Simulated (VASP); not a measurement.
Here is a VASP 6.6.1 calculation.

INCAR

```
SYSTEM = TiTe2
  PREC = Accurate
  ENCUT = 520
  EDIFF = 1E-6
  ISMEAR = 0
  SIGMA = 0.03
  LREAL = .FALSE.
  LASPH = .TRUE.
  NELM = 80
  ALGO = Normal
  ISIF = 2
  LWAVE = .FALSE.
  LCHARG = .TRUE.
  GGA = PE
  LELF = .TRUE.
  LVHAR = .TRUE.
  NBANDS = 19
```

File KPOINTS:

```
Automatic mesh
0
G
  12 12 8
  0 0 0
```

The input POSCAR:

```
TiTe2
1.0
    3.6423901924      0.0000000000      0.0000000000
   -1.8211950962      3.1544024371      0.0000000000
    0.0000000000      0.0000000000      6.2683169134
Ti Te
1 2
Direct
    0.0000000000      0.0000000000      0.0000000000
    0.3333333333      0.6666666667      0.2769674296
    0.6666666667      0.3333333333      0.7230325704
```

Potentials or basis: VASP PAW PBE potentials, release 64 (Ti_sv, Te).

Launch:

```bash
$ cat potpaw_PBE.64/Ti_sv/POTCAR potpaw_PBE.64/Te/POTCAR > POTCAR
$ mpirun -np 1 vasp_std > vasp.out
```

(1) What does it give for the pressure?

(2) Estimate the largest force.

Results:

(1) 5.9 GPa.

(2) 0.012 eV/Å.

Caveat: the cell stands under pressure.

The PBE single point behind this (3 atoms in its input) took 6.4 min of wall time on one MPI rank of AMD EPYC 7R13. The host was shared with other jobs, which can slow a run.
